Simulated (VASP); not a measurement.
# Ta4Ti (Pm-3m) in VASP: single point with PBE

Aim: the single point of Ta4Ti with PBE.

Program: VASP 6.6.1. These are calculated values, not measurements. Logs are shortened: lines on timing, memory, paths and dates and some standing lists are left out, and cuts for length are marked.

## Step 1: The cell of the first run

Symmetry: Pm-3m, No. 221, cubic system. The conventional cell has a = 4.854 Å, b = 4.854 Å, c = 4.854 Å, α = 90.00°, β = 90.00°, γ = 90.00°. Within 4.5 Å of Ti (site symmetry m-3m) lie 20 Ta at 3.43 to 4.20 Å. Within 3.2 Å of Ta (site symmetry 4/mmm) lie 2 Ta at 2.43 Å. Ta (site symmetry m-3m) has 6 Ta at 2.43 Å within 3.2 Å.

The cell was generated, and may not be a known phase.

## Step 2: Single point, PBE, collinear spin

Input file INCAR:

```
PREC     = Accurate       # precision mode
ENCUT    = 500            # plane-wave cutoff, eV
EDIFF    = 1E-6           # SCF threshold, eV
ISMEAR   = 0              # smearing method
SIGMA    = 0.1            # smearing width, eV
LREAL    = F              # projectors in reciprocal space
LASPH    = T              # aspherical terms in the spheres
NELM     = 200            # most SCF steps
ALGO     = Normal         # electronic algorithm
ISIF     = 2              # what is computed and relaxed
LWAVE    = F              # write WAVECAR
LCHARG   = F              # write CHGCAR
ISPIN    = 2              # spin polarisation
MAGMOM   = 1 0 0 0 0      # initial moments
LORBIT   = 11             # projections on sites
LMAXMIX  = 4              # l up to which the mixer works
GGA      = PE             # functional
NBANDS   = 40             # bands
GGA_COMPAT= F
```

Input file KPOINTS:

```
Automatic mesh
0
Gamma
  4 4 4
```

Input file POSCAR:

```
Ta4Ti
1.0
    4.8535587030      0.0000000000      0.0000000000
    0.0000000000      4.8535587030      0.0000000000
    0.0000000000      0.0000000000      4.8535587030
Ti Ta
1 4
Direct
    0.0000000000      0.0000000000      0.0000000000
    0.0000000000      0.5000000000      0.5000000000
    0.5000000000      0.0000000000      0.5000000000
    0.5000000000      0.5000000000      0.0000000000
    0.5000000000      0.5000000000      0.5000000000
```

Potentials or basis: VASP PAW PBE potentials, release 64 (Ti_sv, Ta_pv).

On the command line:

```sh
$ cat potpaw_PBE.64/Ti_sv/POTCAR potpaw_PBE.64/Ta_pv/POTCAR > POTCAR
$ mpirun -np 1 vasp_std > vasp.out
```

OUTCAR:

```text
PREC = Accurate
   ENCUT = 500
   EDIFF = 1E-6
   ISMEAR = 0
   LREAL = F
   LASPH = T
   NELM = 200
   ISIF = 2
   ISPIN = 2
   LORBIT = 11
   GGA = PE

 ion  position               nearest neighbor table
   1  0.000  0.000  0.000-
   2  0.000  0.500  0.500-   5 2.43   5 2.43   3 3.43   4 3.43   3 3.43   3 3.43   4 3.43   4 3.43
                             4 3.43   3 3.43
   3  0.500  0.000  0.500-   5 2.43   5 2.43   2 3.43   4 3.43   2 3.43   4 3.43   4 3.43   4 3.43
                             2 3.43   2 3.43
   4  0.500  0.500  0.000-   5 2.43   5 2.43   2 3.43   2 3.43   3 3.43   3 3.43   3 3.43   3 3.43
                             2 3.43   2 3.43
   5  0.500  0.500  0.500-   2 2.43   3 2.43   4 2.43   4 2.43   3 2.43   2 2.43

  LATTYP: Found a simple cubic cell.
 ALAT       =     4.8535587030

  Lattice vectors:

 A1 = (   4.8535587030,   0.0000000000,   0.0000000000)
 A2 = (   0.0000000000,   4.8535587030,   0.0000000000)
 A3 = (   0.0000000000,   0.0000000000,   4.8535587030)

Analysis of symmetry for initial positions (statically):
=====================================================================
 Subroutine PRICEL returns:
 Original cell was already a primitive cell.

 Routine SETGRP: Setting up the symmetry group for a
 simple cubic supercell.

 Subroutine GETGRP returns: Found 48 space group operations
 (whereof 48 operations were pure point group operations)
 out of a pool of 48 trial point group operations.

The static configuration has the point symmetry O_h .

Analysis of symmetry for dynamics (positions and initial velocities):
=====================================================================
 Subroutine PRICEL returns:
 Original cell was already a primitive cell.

 Routine SETGRP: Setting up the symmetry group for a
 simple cubic supercell.

 Subroutine GETGRP returns: Found 48 space group operations
 (whereof 48 operations were pure point group operations)
 out of a pool of 48 trial point group operations.

The dynamic configuration has the point symmetry O_h .

Analysis of structural, dynamic, and magnetic symmetry:
=====================================================================
 Subroutine PRICEL returns:
 Original cell was already a primitive cell.

 Routine SETGRP: Setting up the symmetry group for a
 simple cubic supercell.

 Subroutine GETGRP returns: Found 48 space group operations
 (whereof 48 operations were pure point group operations)
 out of a pool of 48 trial point group operations.

The overall configuration has the point symmetry O_h .

 Subroutine INISYM returns: Found 48 space group operations
 (whereof 48 operations are pure point group operations),
 and found     1 'primitive' translations

----------------------------------------------------------------------------------------

                                     Primitive cell

  volume of cell :     114.3354

  direct lattice vectors                    reciprocal lattice vectors
     4.853558703  0.000000000  0.000000000     0.206034389  0.000000000  0.000000000
     0.000000000  4.853558703  0.000000000     0.000000000  0.206034389  0.000000000
     0.000000000  0.000000000  4.853558703     0.000000000  0.000000000  0.206034389

  length of vectors
     4.853558703  4.853558703  4.853558703     0.206034389  0.206034389  0.206034389

  position of ions in fractional coordinates (direct lattice)
     0.000000000  0.000000000  0.000000000
     0.000000000  0.500000000  0.500000000
     0.500000000  0.000000000  0.500000000
     0.500000000  0.500000000  0.000000000
     0.500000000  0.500000000  0.500000000

  ion indices of the primitive-cell ions
   primitive index   ion index
                 1           1
                 2           2
                 3           3
                 4           4
                 5           5

----------------------------------------------------------------------------------------

[... 26 lines left out ...]
  0.000000  0.000000  0.000000      1.000000
  0.250000  0.000000  0.000000      6.000000
  0.500000  0.000000  0.000000      3.000000
  0.250000  0.250000  0.000000     12.000000
  0.500000  0.250000  0.000000     12.000000
  0.500000  0.500000  0.000000      3.000000
  0.250000  0.250000  0.250000      8.000000
  0.500000  0.250000  0.250000     12.000000
  0.500000  0.500000  0.250000      6.000000
  0.500000  0.500000  0.500000      1.000000
   k-points           NKPTS =     10   k-points in BZ     NKDIM =     10   number of bands    NBANDS=     40
   number of dos      NEDOS =    301   number of ions     NIONS =      5
   total plane-waves  NPLWV =  46656
   dimension x,y,z NGX =    36 NGY =   36 NGZ =   36
   dimension x,y,z NGXF=    72 NGYF=   72 NGZF=   72
   ions per type =               1   4
   NGX,Y,Z   is equivalent  to a cutoff of  12.33, 12.33, 12.33 a.u.
   NGXF,Y,Z  is equivalent  to a cutoff of  24.66, 24.66, 24.66 a.u.
 SYSTEM =  unknown system
   PREC   = accura    normal or accurate (medium, high low for compatibility)
   ISTART =      0    job   : 0-new  1-cont  2-samecut
   ICHARG =      2    charge: 1-file 2-atom 10-const
   ISPIN  =      2    spin polarized calculation?
   LNONCOLLINEAR =      F non collinear calculations
   LSORBIT =      F    spin-orbit coupling
   LASPH  =      T    aspherical Exc in radial PAW
   ENCUT  =  500.0 eV  36.75 Ry    6.06 a.u.   8.85  8.85  8.85*2*pi/ulx,y,z
   NELM   =    200;   NELMIN=  2; NELMDL= -5     # of ELM steps
   EDIFF  = 0.1E-05   stopping-criterion for ELM
   LREAL  =      F    real-space projection
   EDIFFG = 0.1E-04   stopping-criterion for IOM
   NSW    =      0    number of steps for IOM
   IBRION =     -1    ionic relax: 0-MD 1-quasi-New 2-CG
   NFREE  =      0    steps in history (QN), initial steepest desc. (CG)
   ISIF   =      2    stress and relaxation
   ISYM   =      2    0-nonsym 1-usesym 2-fastsym
   POTIM  = 0.5000    time-step for ionic-motion
   TEBEG  =    0.0;   TEEND  =   0.0 temperature during run
   PSTRESS=    0.0 pullay stress
   NELECT =      56.0000    total number of electrons
   NUPDOWN=      -1.0000    fix difference up-down
   EMIN   =  10.00;   EMAX   =-10.00  energy-range for DOS
   EFERMI =   0.00;   METHOD = LEGACY
   ISMEAR =     0;   SIGMA  =   0.10  broadening in eV -4-tet -1-fermi 0-gaus
   EFERMI_NEDOS =   21; number of points for ismear=-14 and -15
   IALGO  =     38    algorithm
   IMIX   =      4    mixing-type and parameters
     AMIX     =   0.40;   BMIX     =  1.00
     AMIX_MAG =   1.60;   BMIX_MAG =  1.00
  volume/ion in A,a.u.               =      22.87       154.31
  Fermi-wavevector in a.u.,A,eV,Ry     =   1.290458  2.438612 22.657536  1.665282
  Thomas-Fermi vector in A             =   2.422288
   LORBIT       =     11    0 simple, 1 ext, 2 COOP (PROOUT), +10 PAW based schemes
   GGA     = PE    functional components
   LHFCALC =     F    Hartree Fock is set to
   AEXX    =    0.0000 exact exchange contribution
   IVDW    =     0    specifies the selected vdW correction
   LEPSILON=     F    determine dielectric tensor
   LRPA    =     F    only Hartree local field effects (RPA)
 spin polarized calculation
 Gauss-broadening in eV      SIGMA  =   0.10
  energy-cutoff  :      500.00
  volume of cell :      114.34
 maximum number of plane-waves:      2945
 NGX is ok and might be reduce to    36

 number of electron      56.0000002 magnetization       0.0056047

 number of electron      56.0000002 magnetization      -0.0021438

 Free energy of the ion-electron system (eV)
  ---------------------------------------------------
  ext. energy  EPLUGINS =         0.00000000
  ---------------------------------------------------
  free energy    TOTEN  =       -47.07362175 eV

  energy without entropy =      -47.04353475  energy(sigma->0) =      -47.05857825

 E-fermi :   4.2246     XC(G=0): -10.9874

 val. band max:        4.2059330838   @ k =   0.2500   0.0000   0.0000
 cond. band min:       4.2300123050   @ k =   0.2500   0.2500   0.2500
 fundamental gap:      0.0240792212
 Fermi energy:         4.2245833080

 spin component 1

 k-point     1 :       0.0000    0.0000    0.0000
  band No.  band energies     occupation
      1     -53.4231      1.00000
      2     -31.4353      1.00000
      3     -31.4353      1.00000
      4     -31.4353      1.00000
      5     -30.2679      1.00000
      6     -30.2679      1.00000
[... 419 lines left out ...]
     39       6.9530      0.00000
     40       6.9530      0.00000
 Fermi energy:         4.2245833080

 spin component 2

 k-point     1 :       0.0000    0.0000    0.0000
  band No.  band energies     occupation
      1     -53.4248      1.00000
      2     -31.4353      1.00000
      3     -31.4353      1.00000
      4     -31.4353      1.00000
      5     -30.2679      1.00000
      6     -30.2679      1.00000
[... 419 lines left out ...]
     39       6.9528      0.00000
     40       6.9529      0.00000

------------------------ aborting loop because EDIFF is reached ----------------------------------------

  FORCE on cell =-STRESS in cart. coord.  units (eV):
  Direction    XX          YY          ZZ          XY          YZ          ZX
  --------------------------------------------------------------------------------------
  -------------------------------------------------------------------------------------
  Total        0.4892674      0.4892674      0.4892674     -0.0000000      0.0000000     -0.0000000
  in kB        6.8560821      6.8560821      6.8560821     -0.0000000      0.0000000     -0.0000000
  external PRESSURE =       6.8560821 kB  Pullay stress =       0.0000000 kB

 VOLUME and BASIS-vectors are now :
 -----------------------------------------------------------------------------
  energy-cutoff  :      500.00
  volume of cell :      114.34
      direct lattice vectors                 reciprocal lattice vectors
     4.853558703  0.000000000  0.000000000     0.206034389  0.000000000  0.000000000
     0.000000000  4.853558703  0.000000000     0.000000000  0.206034389  0.000000000
     0.000000000  0.000000000  4.853558703     0.000000000  0.000000000  0.206034389

 POSITION                                       TOTAL-FORCE (eV/Angst)
 -----------------------------------------------------------------------------------
      0.00000      0.00000      0.00000         0.000000      0.000000      0.000000
      0.00000      2.42678      2.42678         0.000000      0.000000      0.000000
      2.42678      0.00000      2.42678         0.000000      0.000000      0.000000
      2.42678      2.42678      0.00000         0.000000      0.000000      0.000000
      2.42678      2.42678      2.42678         0.000000      0.000000      0.000000
 -----------------------------------------------------------------------------------
    total drift:                                0.000000      0.000000      0.000000

  FREE ENERGIE OF THE ION-ELECTRON SYSTEM (eV)
  ---------------------------------------------------
  free  energy   TOTEN  =       -47.0736217495 eV

  energy  without entropy=      -47.0435347545  energy(sigma->0) =      -47.05857825

 total charge

# of ion       s       p       d       tot
------------------------------------------
    1        2.145   6.035   1.725   9.904
    2        0.354   6.105   2.371   8.830
    3        0.354   6.105   2.371   8.830
    4        0.354   6.105   2.371   8.830
    5        0.521   6.148   3.126   9.794
--------------------------------------------------
tot          3.727  30.499  11.963  46.188

 magnetization (x)

# of ion       s       p       d       tot
------------------------------------------
    1       -0.000  -0.000  -0.002  -0.002
    2        0.000  -0.000   0.000   0.000
    3        0.000  -0.000   0.000   0.000
    4        0.000  -0.000   0.000   0.000
    5        0.000  -0.000   0.000   0.000
--------------------------------------------------
tot          0.000  -0.000  -0.002  -0.002
```

Run time: 1.8 min. Hardware: 1 thread of Intel Xeon 8481C, shared host; peak memory 0.27 GiB.

What came out:

```
Free energy                                           : -47.0736 eV
Pressure                                              : 0.7 GPa
Band gap on the k mesh                                : zero (filled and empty bands overlap)
Net moment                                            : 0.00 μB per cell
Valence electrons inside the program's atomic spheres : Ti 9.90; Ta 8.83, 9.79 (each value once)
```

Caveat: spin-orbit coupling is left out, which moves the levels of the heavy elements.

The gap in the log of VASP goes by the Fermi energy; the results here count the filled bands.